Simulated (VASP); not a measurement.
Here is a VASP 6.6.1 calculation.

File INCAR:

```
  PREC = Accurate
  ENCUT = 520
  EDIFF = 1E-6
  ISMEAR = -1
  SIGMA = 0.1
  LREAL = False
  LASPH = True
  NELM = 150
  ALGO = Normal
  ISIF = 2
  LWAVE = False
  LCHARG = False
  LMAXMIX = 4
  LDAU = True
  LDAUTYPE = 2
  LDAUL = 2 -1 -1 -1
  LDAUU = 1.28 0 0 0
  LDAUJ = 0 0 0 0
  LDAUPRINT = 1
  GGA = PE
  NBANDS = 30
  NELECT = 40.0
```

Contents of KPOINTS:

```
regular mesh
0
Gamma
  3 3 5
```

Contents of POSCAR:

```
CoH4Cl2F2
1.0
    3.6713154300      4.3289218700      0.0000000000
    3.6713154300     -4.3289218700      0.0000000000
    0.4802275400      0.0000000000     -3.5991206400
Co Cl F H
1 2 2 4
Direct
    0.0000000000      0.0000000000      0.0000000000
    0.2385000000      0.2385000000      0.4384000000
    0.7615000000      0.7615000000      0.5616000000
    0.2396000000      0.7604000000      0.0000000000
    0.7604000000      0.2396000000      0.0000000000
    0.3990000000      0.7810000000      0.8610000000
    0.2190000000      0.6010000000      0.1390000000
    0.6010000000      0.2190000000      0.1390000000
    0.7810000000      0.3990000000      0.8610000000
```

Potentials or basis: VASP PAW PBE potentials, release 64 (Co, Cl, F, H).

Command:

```console
$ cat potpaw_PBE.64/Co/POTCAR potpaw_PBE.64/Cl/POTCAR potpaw_PBE.64/F/POTCAR potpaw_PBE.64/H/POTCAR > POTCAR
$ mpirun -np 1 vasp_std > vasp.out
```

(1) Estimate the largest force.

## Answers

(1) 2.537 eV/Å.

Caveat: the k points lie up to 0.38 Å⁻¹ apart; the cell carries a net charge on a neutralising background, which shifts energy and pressure; the run has no spin polarisation; U without spin polarisation on a metal has little footing; forces of over 1 eV/Å act on the atoms, so gaps and moduli don't describe the material at rest.

The PBE+U single point behind this (9 atoms in its input) needed 81 s on one MPI rank of Intel Xeon Platinum 8375C (Ice Lake). The host was shared with other jobs.
